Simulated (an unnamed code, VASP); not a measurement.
# One calculation of BeH2, two programs

```
Be H
1.0
     0.00000    2.26788    2.26788
     2.26788    0.00000    2.26788
     2.26788    2.26788    0.00000
Be H
1 2
Direct
  0.00000 0.00000 0.00000
  0.25000 0.25000 0.25000
  0.75000 0.75000 0.75000
```

Change from the starting cell: species swapped into the Rb2S type (Fm-3m, No. 225).

Alike in both runs: task relaxation of cell and atoms; functional PBE; k mesh 6 × 6 × 6; occupations gaussian, width 0.1 eV; no spin polarisation.

```csv
,VASP,unnamed code
version,VASP 6.6.1,unnamed code
potentials or method,"VASP PAW PBE potentials, release 64 (Be, H)","scalar-relativistic, plane waves, PAW"
plane-wave cutoff (eV),600,420
valence electrons in the cell,4,4
```

|  | VASP | unnamed code | unnamed code less VASP |
| --- | --- | --- | --- |
| gap on the k mesh at the Fermi level, each at its own relaxed structure (eV) | none | none | - |
| relaxed volume (Å³/atom) | 5.13 | 5.14 | +0.009 |
| relaxed length of the cell vector where the two differ most in proportion (Å) | 2.793 | 2.794 | +0.0016 |

A gap of «none» marks a metal or a gap that the smearing closes.

The k mesh is coarse, so the values compare programs but aren't converged. Noted on VASP's run: the volume moved by over 15 %.

Time and hardware:

|  | VASP | unnamed code |
| --- | --- | --- |
| wall time | not given | 6.4 s |
| run on | 1 core | 1 thread |
| processor | Intel Xeon 8259CL | Intel Xeon at 2.5 GHz (Skylake/Cascade Lake) |
| launch command | `mpirun -np 1 vasp_std > vasp.out` | `dft run input.yaml --threads 1 --pin off --max-ram 2560MiB --backend cpu --events-out ev --progress --plain --runs-dir out` |

Each time is that of a single run on a shared host, so it is rough. The unnamed code's time covers its whole relaxation, of 6 steps. The unnamed code was a development build.
